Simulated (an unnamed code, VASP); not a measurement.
## Ta2H5: VASP beside the unnamed code

```
Ta H
1.0
     3.57752    0.00000    0.00000
     0.00000    3.57752    0.00000
     0.00000    0.00000    5.73442
Ta H
2 5
Cartesian
  1.7888 0.0000 2.8672
  0.0000 1.7888 2.8672
  1.7888 0.0000 0.0000
  0.0000 1.7888 0.0000
  0.0000 0.0000 2.3517
  0.0000 0.0000 3.3827
  1.7888 1.7888 0.0000
```

Alike in both runs: task relaxation of cell and atoms; functional PBE; k mesh 6 × 6 × 4; occupations gaussian, width 0.1 eV; no spin polarisation.

```csv
,VASP,unnamed code
version,VASP 6.6.1,unnamed code
potentials or method,"VASP PAW PBE potentials, release 64 (Ta_pv, H), cutoff 600 eV","scalar-relativistic, plane waves, PAW"
valence electrons in the cell,27,31
```

VASP gave:

* gap on the k mesh at the Fermi level, each at its own relaxed structure (eV): none
* relaxed volume (Å³/atom): 8.13
* relaxed cell length with the largest relative difference (Å): 3.893

Question: Estimate the unnamed code's values.

Answer: gap on the k mesh at the Fermi level, each at its own relaxed structure (eV): none; relaxed volume (Å³/atom): 8.10; relaxed cell length with the largest relative difference (Å): 3.888.

A gap of «none» marks a metal or a gap that the smearing closes. VASP's potentials hold 27 valence electrons a cell and the unnamed code's 31, so a difference there can come from the potentials and not from the codes.

Neither program's run includes spin-orbit coupling. Noted on VASP's run: the volume moved by over 15 %.

Time and hardware:

|  | VASP | unnamed code |
| --- | --- | --- |
| wall time | not given | 73 s |
| run on | 1 core | 1 thread |
| processor | AMD EPYC 7R43 (Zen 3) | Intel Xeon at 2.5 GHz (Skylake/Cascade Lake) |
| launch command | `mpirun -np 1 vasp_std > vasp.out` | `dft run input.yaml --threads 1 --pin off --max-ram 2560MiB --backend cpu --events-out ev --progress --plain --runs-dir out` |

Each run was timed once on a host shared with other jobs, which can slow it. The unnamed code's time covers its whole relaxation, of 12 steps. The unnamed code was a development build. These times show the scale of the cost.
